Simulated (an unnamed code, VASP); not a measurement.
# Two plane-wave programs on As

```
As
1.0
     1.87999    1.08541    3.32765
    -1.87999    1.08541    3.32765
     0.00000   -2.17082    3.32765
As
2
Cartesian
  0.0000 0.0000 7.6820
  0.0000 0.0000 2.3009
```

Alike in both runs: task single point; functional LDA; k mesh 10 × 10 × 10; no spin polarisation.

```csv
,VASP,unnamed code
version,VASP 6.6.1,unnamed code
potentials or method,"VASP PAW LDA potentials, release 64 (As), cutoff 500 eV","plane waves (420 eV) with PAW, scalar-relativistic"
occupations,"methfessel-paxton of order 1, width 0.1 eV","cold, width 0.1 eV"
valence electrons in the cell,10,30
```

```tsv
	VASP	unnamed code	unnamed code less VASP
pressure (GPa)	0.5	0.0	-0.45
traceless stress, the component that is largest in VASP (GPa)	-0.22	-0.09	+0.129
```

LDA's correlation is that of Perdew and Zunger in VASP and of Perdew and Wang (1992) in the unnamed code. VASP's potentials hold 10 valence electrons a cell and the unnamed code's 30, so a difference there can come from the potentials and not from the codes.

How long it took:

- unnamed code: 2 s of wall time on 2 threads of an Arm Neoverse V1, started by `dft run input.yaml --threads 2 --pin off --max-ram 5120MiB --backend cpu --events-out ev --progress --plain --runs-dir out`.

Each time is that of a single run on a host shared with other jobs, which can slow it. A run may also have computed things that aren't shown. The unnamed code was a development build. These times show the scale of the cost.
